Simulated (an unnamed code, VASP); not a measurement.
## Two plane-wave programs on HW3N4

The input INCAR:

```
SYSTEM = HW3N4
ALGO = Normal
EDIFF = 1E-6
ENCUT = 520
GGA = CA
ISIF = 2
ISMEAR = 0
LASPH = .TRUE.
LCHARG = .FALSE.
LREAL = .FALSE.
LWAVE = .FALSE.
NBANDS = 42
NELM = 60
PREC = Accurate
SIGMA = 0.15
```

Contents of KPOINTS:

```
k-points
0
G
  8 8 8
  0 0 0
```

Contents of POSCAR:

```
HW3N4
1.0
    4.1569984136      0.0000000000      0.0000000000
    0.0000000000      4.1569984136      0.0000000000
    0.0000000000      0.0000000000      4.1569984136
W N H
3 4 1
Direct
    0.5000000000      0.5000000000      0.0000000000
    0.0000000000      0.5000000000      0.5000000000
    0.5000000000      0.0000000000      0.5000000000
    0.5000000000      0.5000000000      0.5000000000
    0.5000000000      0.0000000000      0.0000000000
    0.0000000000      0.5000000000      0.0000000000
    0.0000000000      0.0000000000      0.5000000000
    0.4166681997      0.1666681997      0.1666681997
```

Input for the unnamed code:

```yaml
crystal:
  lattice:
    - [4.1569984136, 0.0, 0.0]
    - [0.0, 4.1569984136, 0.0]
    - [0.0, 0.0, 4.1569984136]
  atoms:
    - { symbol: W, position: [0.5, 0.5, 0.0] }
    - { symbol: W, position: [0.0, 0.5, 0.5] }
    - { symbol: W, position: [0.5, 0.0, 0.5] }
    - { symbol: "N", position: [0.5, 0.5, 0.5] }
    - { symbol: "N", position: [0.5, 0.0, 0.0] }
    - { symbol: "N", position: [0.0, 0.5, 0.0] }
    - { symbol: "N", position: [0.0, 0.0, 0.5] }
    - { symbol: H, position: [0.4166681997, 0.1666681997, 0.1666681997] }
basis:
  ecutwfc: 420
kpoints:
  mp_grid: { grid: [8, 8, 8] }
hamiltonian:
  xc: lda
  pseudopotentials: { kind: paw, paw: { folder: soft_1 } }
scf:
  occupations: { method: gaussian, width: 0.15 }
output:
  forces: true
  stress: true
  eigenvalues: true
```

Alike in both runs: task single point; functional LDA; k mesh 8 × 8 × 8; occupations gaussian, width 0.15 eV; no spin polarisation.

|  | VASP | unnamed code |
| --- | --- | --- |
| version | VASP 6.6.1 | unnamed code |
| potentials or method | VASP PAW LDA potentials, release 64 (W_sv, N, H), cutoff 520 eV | scalar-relativistic, plane waves, PAW |
| valence electrons in the cell | 63 | 63 |

```csv
,VASP,unnamed code,unnamed code less VASP
gap on the k mesh at the Fermi level (eV),none,none,-
pressure (GPa),24.0,20.9,-3.08
"traceless stress, the component that is largest in VASP (GPa)",-17.15,-16.92,+0.229
rms of the force components (eV/Å),1.887,1.845,-0.0421
```

LDA's correlation is that of Perdew and Zunger in VASP and of Perdew and Wang (1992) in the unnamed code. Atom by atom the forces differ by 0.044 eV/Å (rms over components). A gap of «none» marks a metal or a gap that the smearing closes.

Neither program's run includes spin-orbit coupling.

Time and hardware:

|  | unnamed code | VASP |
| --- | --- | --- |
| wall time | 10 s | not given |
| run on | 4 threads | 1 core |
| processor | Arm Neoverse V2 | Intel Xeon Platinum 8375C (Ice Lake) |
| launch command | `dft run input.yaml --threads 4 --pin off --max-ram 8192MiB --backend cpu --events-out ev --progress --plain --runs-dir out` | `mpirun -np 1 vasp_std > vasp.out` |

Each run was timed once on a shared host, so it is rough. A time includes anything else that the run computed. The unnamed code was a development build. These times show the scale of the cost.
